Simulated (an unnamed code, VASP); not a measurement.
## Ga2O3 in VASP and in the unnamed code

```xyz
10
Lattice="2.5494 1.4719 4.5854 -2.5494 1.4719 4.5854 0.0000 -2.9438 4.5854" Properties=species:S:1:pos:R:3 pbc="T T T"
Ga    0.0000    0.0000   11.7711
Ga    0.0000    0.0000    8.8630
Ga    0.0000    0.0000    1.9850
Ga    0.0000    0.0000    4.8930
O    -1.0026   -1.4719    5.7317
O     1.7760   -0.1324    5.7317
O    -0.7734    1.6042    5.7317
O     1.0026    1.4719    8.0244
O    -1.7760    0.1324    8.0244
O     0.7734   -1.6042    8.0244
```

Alike in both runs: functional RPBE; k mesh 6 × 6 × 6; occupations gaussian, width 0.02 eV; no spin polarisation.

The unnamed code relaxed the structure, and its values are those at the end. VASP's run is a single point on that final structure, the one shown.

|  | VASP | unnamed code |
| --- | --- | --- |
| version | VASP 6.6.1 | unnamed code |
| potentials or method | VASP PAW PBE potentials, release 64 (Ga_d, O) | scalar-relativistic, plane waves, PAW |
| plane-wave cutoff (eV) | 600 | 420 |
| valence electrons in the cell | 88 | 88 |

VASP gave:

```
gap on the k mesh at the Fermi level (eV) : 2.22
least direct gap on the mesh (eV)         : 2.43
pressure (GPa)                            : 0.5
rms of the force components (eV/Å)        : 0.014
```

**Question.** Estimate the unnamed code's values.

**Answer.** gap on the k mesh at the Fermi level (eV): 2.23; least direct gap on the mesh (eV): 2.45; pressure (GPa): 0.0; rms of the force components (eV/Å): 0.000.

VASP's potentials were made for PBE, not for RPBE.

Time and hardware:

- unnamed code: 4.2 s of wall time on 8 threads of an Intel Xeon 6975P-C (Granite Rapids), started by `dft run input.yaml --threads 8 --pin off --max-ram 22528MiB --backend cpu --events-out ev --progress --plain --runs-dir out`.

Each run was timed once on a shared host, so it is rough. The unnamed code's time covers its whole relaxation, of 5 steps. The unnamed code was a development build. These times show the scale of the cost.
